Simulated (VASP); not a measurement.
Set up this calculation in VASP 6.6.1, as the native input.

- Task: single point
- Functional: PBE
- Potentials or basis: VASP PAW PBE potentials, release 64 (Mn_pv)
- Cutoff: 520 eV
- k mesh: 14 × 14 × 14
- Occupations: fermi-dirac, width 0.136057 eV
- Spin: no spin polarisation
- Dipole correction: no
- Further INCAR settings: ALGO = Normal; EDIFF = 1e-07; NBANDS = 12

The structure of Mn lies in POSCAR:

```
Mn
1.0
    2.2854149534      0.0000000000      0.0000000000
    0.0000000000      2.2854149534      0.0000000000
    0.0000000000      0.0000000000      2.2854149534
Mn
1
Direct
    0.0000000000      0.0000000000      0.0000000000
```

These files were run (other wordings do the same):

INCAR

```
SYSTEM = Mn
  ALGO = Normal
  EDIFF = 1E-7
  ENCUT = 520
  GGA = PE
  ISIF = 2
  ISMEAR = -1
  LASPH = .TRUE.
  LCHARG = .TRUE.
  LELF = .TRUE.
  LREAL = .FALSE.
  LVHAR = .TRUE.
  LWAVE = .FALSE.
  NBANDS = 12
  NELM = 60
  PREC = Accurate
  SIGMA = 0.13605693000000002
```

KPOINTS

```
k-points
0
G
  14 14 14
  0 0 0
```

Potentials or basis: VASP PAW PBE potentials, release 64 (Mn_pv).

The run is started by

```sh
$ cat potpaw_PBE.64/Mn_pv/POTCAR > POTCAR
$ mpirun -np 1 vasp_std > vasp.out
```

Results of the run:

The pressure is 0.4 GPa.

Caveat: the run has no spin polarisation.

Run time: 28 s on 1 thread of AMD EPYC 7R43 64-Core Processor (Zen 3), with other jobs on the host, peak memory 0.09 GiB.
